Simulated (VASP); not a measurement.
# Te2Mo in VASP: single point with r2SCAN

Aim: the single point of Te2Mo with r2SCAN.

Program: VASP 6.6.1. These are calculated values, not measurements. Logs are shortened: lines on timing, memory, paths and dates and some standing lists are left out, and cuts for length are marked.

### Step 1. The cell of the first run

The cell holds a slab with vacuum, 3 atoms: a = 3.560 Å, b = 3.560 Å, c = 17.524 Å, α = 90.00°, β = 90.00°, γ = 60.00°.

### Step 2. Single point, r2SCAN

POSCAR

```
Te2Mo
1.0
   -3.5602328140      0.0000000000      0.0000000000
   -1.7801164070     -3.0832520603      0.0000000000
    0.0000000000      0.0000000000     17.5240578200
Te Mo
2 1
Direct
    0.3333333333      0.3333333333      0.8978554500
    0.3333333333      0.3333333333      0.1021445500
    1.0000000000      1.0000000000      0.0000000000
```

INCAR.step1

```
SYSTEM = Te2Mo
PREC = Accurate
ENCUT = 550
ISMEAR = 0
SIGMA = 0.05
LREAL = .False.
LASPH = .True.
NELM = 120
NBANDS = 20
GGA = PE
ALGO = Normal
EDIFF = 1E-5
LWAVE = .True.
LCHARG = .False.
GGA_COMPAT = .False.
```

INCAR.step2

```
SYSTEM = Te2Mo
PREC = Accurate
ENCUT = 550
EDIFF = 1E-6
ISMEAR = 0
SIGMA = 0.05
LREAL = .False.
LASPH = .True.
NELM = 120
ALGO = Normal
ISIF = 2
LWAVE = .False.
LCHARG = .True.
METAGGA = R2SCAN
LMIXTAU = .True.
LELF = .True.
LVHAR = .True.
NBANDS = 20
ISTART = 1
GGA_COMPAT = .False.
```

KPOINTS

```
Automatic mesh
0
Gamma
  9 9 2
  0 0 0
```

Potentials or basis: VASP PAW PBE potentials, release 64 (Te, Mo_sv).

Launch:

```console
cat potpaw_PBE.64/Te/POTCAR potpaw_PBE.64/Mo_sv/POTCAR > POTCAR
cp INCAR.step1 INCAR
mpirun -np 1 vasp_std > vasp.out
cp INCAR.step2 INCAR
mpirun -np 1 vasp_std > vasp.out
```

OUTCAR:

```text
SYSTEM = Te2Mo
   PREC = Accurate
   ENCUT = 550
   EDIFF = 1E-6
   ISMEAR = 0
   LREAL = .False.
   LASPH = .True.
   NELM = 120
   ISIF = 2
   METAGGA = R2SCAN
   ISTART = 1

 ion  position               nearest neighbor table
   1  0.333  0.333  0.898-   3 2.73   3 2.73   3 2.73   2 3.58
   2  0.333  0.333  0.102-   3 2.73   3 2.73   3 2.73   1 3.58
   3  0.000  0.000  0.000-   1 2.73   2 2.73   1 2.73   2 2.73   1 2.73   2 2.73

  LATTYP: Found a hexagonal cell.
 ALAT       =     3.5602328140
 C/A-ratio  =     4.9221662559

  Lattice vectors:

 A1 = (   1.7801164070,   3.0832520603,   0.0000000000)
 A2 = (  -3.5602328140,   0.0000000000,   0.0000000000)
 A3 = (   0.0000000000,   0.0000000000,  17.5240578200)

Analysis of symmetry for initial positions (statically):
=====================================================================
 Subroutine PRICEL returns:
 Original cell was already a primitive cell.

 Routine SETGRP: Setting up the symmetry group for a
 hexagonal supercell.

 Subroutine GETGRP returns: Found 12 space group operations
 (whereof 12 operations were pure point group operations)
 out of a pool of 24 trial point group operations.

The static configuration has the point symmetry D_3h.

Analysis of symmetry for dynamics (positions and initial velocities):
=====================================================================
 Subroutine PRICEL returns:
 Original cell was already a primitive cell.

 Routine SETGRP: Setting up the symmetry group for a
 hexagonal supercell.

 Subroutine GETGRP returns: Found 12 space group operations
 (whereof 12 operations were pure point group operations)
 out of a pool of 24 trial point group operations.

The dynamic configuration has the point symmetry D_3h.

 Subroutine INISYM returns: Found 12 space group operations
 (whereof 12 operations are pure point group operations),
 and found     1 'primitive' translations

----------------------------------------------------------------------------------------

                                     Primitive cell

  volume of cell :     192.3633

  direct lattice vectors                    reciprocal lattice vectors
    -3.560232814  0.000000000  0.000000000    -0.280880508  0.162166437  0.000000000
    -1.780116407 -3.083252060  0.000000000     0.000000000 -0.324332873  0.000000000
     0.000000000  0.000000000 17.524057820     0.000000000  0.000000000  0.057064409

  length of vectors
     3.560232814  3.560232814 17.524057820     0.324332873  0.324332873  0.057064409

  position of ions in fractional coordinates (direct lattice)
     0.333333333  0.333333333  0.897855450
     0.333333333  0.333333333  0.102144550
     0.000000000  0.000000000  0.000000000

  ion indices of the primitive-cell ions
   primitive index   ion index
                 1           1
                 2           2
                 3           3

----------------------------------------------------------------------------------------

 KPOINTS: Automatic mesh

Automatic generation of k-mesh.
 Grid dimensions read from file:
 generate k-points for:    9    9    2

 Generating k-lattice:

  Cartesian coordinates                     Fractional coordinates (reciprocal lattice)
    -0.031208945  0.018018493  0.000000000     0.111111111  0.000000000  0.000000000
     0.000000000 -0.036036986  0.000000000     0.000000000  0.111111111  0.000000000
     0.000000000  0.000000000  0.028532204     0.000000000  0.000000000  0.500000000

  Length of vectors
     0.036036986  0.036036986  0.028532204

  Shift w.r.t. Gamma in fractional coordinates (k-lattice)
     0.000000000  0.000000000  0.000000000

 Subroutine IBZKPT returns following result:
 ===========================================

 Found     24 irreducible k-points:

 Following reciprocal coordinates:
            Coordinates               Weight
  0.000000  0.000000  0.000000      1.000000
  0.111111  0.000000  0.000000      6.000000
  0.222222 -0.000000  0.000000      6.000000
  0.333333  0.000000  0.000000      6.000000
  0.444444 -0.000000  0.000000      6.000000
  0.222222  0.111111  0.000000      6.000000
[... 16 lines left out ...]
 -0.444444  0.222222  0.500000     12.000000
 -0.333333  0.333333  0.500000      2.000000
   k-points           NKPTS =     24   k-points in BZ     NKDIM =     24   number of bands    NBANDS=     20
   number of dos      NEDOS =    301   number of ions     NIONS =      3
   total plane-waves  NPLWV = 109760
   dimension x,y,z NGX =    28 NGY =   28 NGZ =  140
   dimension x,y,z NGXF=    56 NGYF=   56 NGZF=  280
   ions per type =               2   1
   NGX,Y,Z   is equivalent  to a cutoff of  13.07, 13.07, 13.28 a.u.
   NGXF,Y,Z  is equivalent  to a cutoff of  26.15, 26.15, 26.56 a.u.
 SYSTEM =  Te2Mo
   PREC   = accura    normal or accurate (medium, high low for compatibility)
   ISTART =      1    job   : 0-new  1-cont  2-samecut
   ICHARG =      0    charge: 1-file 2-atom 10-const
   ISPIN  =      1    spin polarized calculation?
   LNONCOLLINEAR =      F non collinear calculations
   LSORBIT =      F    spin-orbit coupling
   LASPH  =      T    aspherical Exc in radial PAW
   ENCUT  =  550.0 eV  40.42 Ry    6.36 a.u.   6.81  6.81 33.51*2*pi/ulx,y,z
   NELM   =    120;   NELMIN=  2; NELMDL=  0     # of ELM steps
   EDIFF  = 0.1E-05   stopping-criterion for ELM
   LREAL  =      F    real-space projection
   EDIFFG = 0.1E-04   stopping-criterion for IOM
   NSW    =      0    number of steps for IOM
   IBRION =     -1    ionic relax: 0-MD 1-quasi-New 2-CG
   NFREE  =      0    steps in history (QN), initial steepest desc. (CG)
   ISIF   =      2    stress and relaxation
   ISYM   =      2    0-nonsym 1-usesym 2-fastsym
   POTIM  = 0.5000    time-step for ionic-motion
   TEBEG  =    0.0;   TEEND  =   0.0 temperature during run
   PSTRESS=    0.0 pullay stress
   NELECT =      26.0000    total number of electrons
   NUPDOWN=      -1.0000    fix difference up-down
   EMIN   =  10.00;   EMAX   =-10.00  energy-range for DOS
   EFERMI =   0.00;   METHOD = LEGACY
   ISMEAR =     0;   SIGMA  =   0.05  broadening in eV -4-tet -1-fermi 0-gaus
   EFERMI_NEDOS =   21; number of points for ismear=-14 and -15
   IALGO  =     38    algorithm
   IMIX   =      4    mixing-type and parameters
     AMIX     =   0.40;   BMIX     =  1.00
     AMIX_MAG =   1.60;   BMIX_MAG =  1.00
  volume/ion in A,a.u.               =      64.12       432.71
  Fermi-wavevector in a.u.,A,eV,Ry     =   0.840153  1.587660  9.603777  0.705858
  Thomas-Fermi vector in A             =   1.954489
   LORBIT       =      0    0 simple, 1 ext, 2 COOP (PROOUT), +10 PAW based schemes
   METAGGA = R2SCAN    functional components
   LHFCALC =     F    Hartree Fock is set to
   AEXX    =    0.0000 exact exchange contribution
   IVDW    =     0    specifies the selected vdW correction
   LEPSILON=     F    determine dielectric tensor
   LRPA    =     F    only Hartree local field effects (RPA)
 non-spin polarized calculation
 Gauss-broadening in eV      SIGMA  =   0.05
  energy-cutoff  :      550.00
  volume of cell :      192.36
 maximum number of plane-waves:      5670
   NGX = 13   NGY = 13   NGZ = 67

 number of electron      26.0000000 magnetization

 Free energy of the ion-electron system (eV)
  ---------------------------------------------------
  ext. energy  EPLUGINS =         0.00000000
  ---------------------------------------------------
  free energy    TOTEN  =       -77.77086680 eV

  energy without entropy =      -77.77086680  energy(sigma->0) =      -77.77086680

 E-fermi :   0.3184     XC(G=0):  -4.7866

 val. band max:       -0.0166500628   @ k =  -0.3333   0.3333   0.0000
 cond. band min:       1.1091107124   @ k =  -0.3333   0.3333   0.0000
 fundamental gap:      1.1257607752
 Fermi energy:         0.3184391135

 k-point     1 :       0.0000    0.0000    0.0000
  band No.  band energies     occupation
      1     -62.6549      2.00000
      2     -36.0751      2.00000
      3     -35.9849      2.00000
      4     -35.9849      2.00000
      5     -13.1238      2.00000
      6     -12.0644      2.00000
[... 12 lines left out ...]
     19       5.2508      0.00000
     20       5.9543      0.00000

 k-point     2 :       0.1111    0.0000    0.0000
  band No.  band energies     occupation
      1     -62.6538      2.00000
      2     -36.0718      2.00000
      3     -35.9997      2.00000
      4     -35.9883      2.00000
      5     -12.9495      2.00000
      6     -11.9460      2.00000
[... 12 lines left out ...]
     19       5.4534      0.00000
     20       6.2132      0.00000

 k-point     3 :       0.2222   -0.0000    0.0000
  band No.  band energies     occupation
      1     -62.6510      2.00000
      2     -36.0633      2.00000
      3     -36.0370      2.00000
      4     -35.9970      2.00000
      5     -12.4586      2.00000
      6     -11.6142      2.00000
[... 12 lines left out ...]
     19       6.0247      0.00000
     20       6.6735      0.00000

 k-point     4 :       0.3333    0.0000    0.0000
  band No.  band energies     occupation
      1     -62.6478      2.00000
      2     -36.0791      2.00000
      3     -36.0536      2.00000
      4     -36.0069      2.00000
      5     -11.7708      2.00000
      6     -11.1593      2.00000
[... 12 lines left out ...]
     19       6.3139      0.00000
     20       6.6169      0.00000

 k-point     5 :       0.4444   -0.0000    0.0000
  band No.  band energies     occupation
      1     -62.6457      2.00000
      2     -36.1064      2.00000
      3     -36.0473      2.00000
      4     -36.0133      2.00000
      5     -11.1868      2.00000
      6     -10.7916      2.00000
[... 12 lines left out ...]
     19       6.4029      0.00000
     20       6.9923      0.00000
[... 353 lines left out ...]
      6     -10.6862      2.00000
[... 12 lines left out ...]
     19       7.2560      0.00000
     20       7.7260      0.00000

 k-point    22 :       0.4444    0.2222    0.5000
  band No.  band energies     occupation
      1     -62.6464      2.00000
      2     -36.0818      2.00000
      3     -36.0493      2.00000
      4     -36.0271      2.00000
      5     -11.4267      2.00000
      6     -10.9280      2.00000
[... 12 lines left out ...]
     19       6.9333      0.00000
     20       7.0717      0.00000

 k-point    23 :      -0.4444    0.2222    0.5000
  band No.  band energies     occupation
      1     -62.6448      2.00000
      2     -36.0919      2.00000
      3     -36.0445      2.00000
      4     -36.0429      2.00000
      5     -10.9524      2.00000
      6     -10.6214      2.00000
[... 12 lines left out ...]
     19       6.6807      0.00000
     20       7.5424      0.00000

 k-point    24 :      -0.3333    0.3333    0.5000
  band No.  band energies     occupation
      1     -62.6443      2.00000
      2     -36.0809      2.00000
      3     -36.0629      2.00000
      4     -36.0428      2.00000
      5     -10.7834      2.00000
      6     -10.5062      2.00000
[... 12 lines left out ...]
     19       5.5725      0.00000
     20       7.8783      0.00000

------------------------ aborting loop because EDIFF is reached ----------------------------------------

  FORCE on cell =-STRESS in cart. coord.  units (eV):
  Direction    XX          YY          ZZ          XY          YZ          ZX
  --------------------------------------------------------------------------------------
  -------------------------------------------------------------------------------------
  Total        0.0523437      0.0523437      0.0528811      0.0000000      0.0000000      0.0000000
  in kB        0.4359661      0.4359661      0.4404420      0.0000000      0.0000000      0.0000000
  external PRESSURE =       0.4374580 kB  Pullay stress =       0.0000000 kB

 VOLUME and BASIS-vectors are now :
 -----------------------------------------------------------------------------
  energy-cutoff  :      550.00
  volume of cell :      192.36
      direct lattice vectors                 reciprocal lattice vectors
    -3.560232814  0.000000000  0.000000000    -0.280880508  0.162166437  0.000000000
    -1.780116407 -3.083252060  0.000000000     0.000000000 -0.324332873  0.000000000
     0.000000000  0.000000000 17.524057820     0.000000000  0.000000000  0.057064409

 POSITION                                       TOTAL-FORCE (eV/Angst)
 -----------------------------------------------------------------------------------
     -1.78012     -1.02775     15.73407         0.000000      0.000000     -0.018739
     -1.78012     -1.02775      1.78999         0.000000      0.000000      0.018739
      0.00000      0.00000      0.00000        -0.000000     -0.000000      0.000000
 -----------------------------------------------------------------------------------
    total drift:                                0.000000      0.000000      0.000000

  FREE ENERGIE OF THE ION-ELECTRON SYSTEM (eV)
  ---------------------------------------------------
  free  energy   TOTEN  =       -77.7708667986 eV

  energy  without entropy=      -77.7708667986  energy(sigma->0) =      -77.77086680
```

Wall time 7.6 min (1 thread of Intel Xeon (Emerald Rapids), shared host); peak memory 0.42 GiB.

What came out:

| Quantity | Value |
| --- | --- |
| Free energy | -77.7709 eV |
| Largest force | 0.019 eV/Å |
| Band gap on the k mesh | 1.13 eV |

Forces on the atoms (eV/Å):
```
Te   0.000  0.000 -0.019
Te   0.000  0.000  0.019
Mo   0.000  0.000  0.000
```

Caveat: there is no dipole correction, which matters where the two faces differ; the PAW data sets were made with another functional, which shifts forces and pressure a little; spin-orbit coupling is left out, which moves the levels of the heavy elements.
